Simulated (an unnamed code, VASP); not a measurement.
## InP: VASP beside the unnamed code

```xyz
2
Lattice="0.0000 2.9499 2.9499 2.9499 0.0000 2.9499 2.9499 2.9499 0.0000" Properties=species:S:1:pos:R:3 pbc="T T T"
In    0.0000    0.0000    0.0000
P     4.4249    4.4249    4.4249
```

Alike in both runs: task single point; functional r2SCANh; k mesh 4 × 4 × 4; occupations fermi-dirac, width 0.05 eV; no spin polarisation.

```csv
,VASP,unnamed code
version,VASP 6.6.1,unnamed code
potentials or method,"VASP PAW PBE potentials, release 64 (In_d, P)",unnamed-code PAW
plane-wave cutoff (eV),520,500
valence electrons in the cell,18,18
```

VASP gave:

* gap on the k mesh at the Fermi level (eV): 1.57
* least direct gap on the mesh (eV): 1.57
* pressure (GPa): -0.3

**Question.** Estimate the unnamed code's values.

**Answer.** gap on the k mesh at the Fermi level (eV): 1.54; least direct gap on the mesh (eV): 1.54; pressure (GPa): -0.1.

VASP's potentials were made for PBE, not for r2SCANh. The functional is the same, so the differences come from potentials, cutoffs and numerics.

The k mesh is coarse, so the values compare programs but aren't converged.

Cost of the runs:

- unnamed code: 12 s of wall time on 2 threads of an Arm Neoverse V1, started by `dft run input.yaml --threads 2 --pin off --max-ram 5632MiB --backend cpu --events-out ev --progress --plain --runs-dir out`.

Each time is that of a single run on a shared host, so it is rough. A time includes anything else that the run computed. The unnamed code was a development build. These times show the scale of the cost.
